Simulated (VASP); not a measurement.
Set up this calculation in VASP 6.6.1, as the native input.

* Task: single point
* Functional: PBEsol
* Potentials or basis: VASP PAW PBE potentials, release 64 (Pt, S)
* Cutoff: 520 eV
* k mesh: 12 × 12 × 8
* Occupations: gaussian, width 0.02 eV
* Spin: non-collinear spin, zero start, spin-orbit coupling
* Starting moments: [[0.0, 0.0, 0.0], [0.0, 0.0, 0.0], [0.0, 0.0, 0.0]] μB
* Dipole correction: no
* Further INCAR settings: ALGO = Normal; EDIFF = 1e-06; NBANDS = 35

The structure of PtS2 lies in POSCAR:

```
PtS2
1.0
    3.5713268725      0.0000000001      0.0000000000
   -1.7856634363      3.0928597968      0.0000000000
    0.0000000000      0.0000000000      4.7682758052
Pt S
1 2
Direct
    0.0000000000      0.0000000000      0.0000000000
    0.3333333333      0.6666666667      0.2509462046
    0.6666666667      0.3333333333      0.7490537954
```

The input as run:

INCAR

```
  PREC = Accurate
  ENCUT = 520
  EDIFF = 1E-6
  ISMEAR = 0
  SIGMA = 0.02
  LREAL = F
  LASPH = T
  NELM = 150
  ALGO = Normal
  ISIF = 2
  LWAVE = F
  LCHARG = F
  MAGMOM = 0 0 0 0 0 0 0 0 0
  LORBIT = 11
  LSORBIT = T
  GGA_COMPAT = F
  LORBMOM = T
  LMAXMIX = 4
  GGA = PS
  NBANDS = 35
```

KPOINTS

```
regular mesh
0
Gamma
  12 12 8
```

Potentials or basis: VASP PAW PBE potentials, release 64 (Pt, S).

Command:

```sh
$ cat potpaw_PBE.64/Pt/POTCAR potpaw_PBE.64/S/POTCAR > POTCAR
$ mpirun -np 1 vasp_ncl > vasp.out
```

Results of the run:

```yaml
Pressure: 0.0 GPa
Largest_force: 0.008 eV/Å
Net_moment: 0.00 μB per cell
Valence_electrons_inside_the_program's_atomic_spheres: Pt 9.48; S 3.61
```

Caveat: the PAW data sets were made with another functional, which shifts forces and pressure a little.

Run time: 3 min on 1 thread of Intel(R) Xeon(R) 6975P-C (Granite Rapids), on a shared host, peak memory 0.51 GiB.
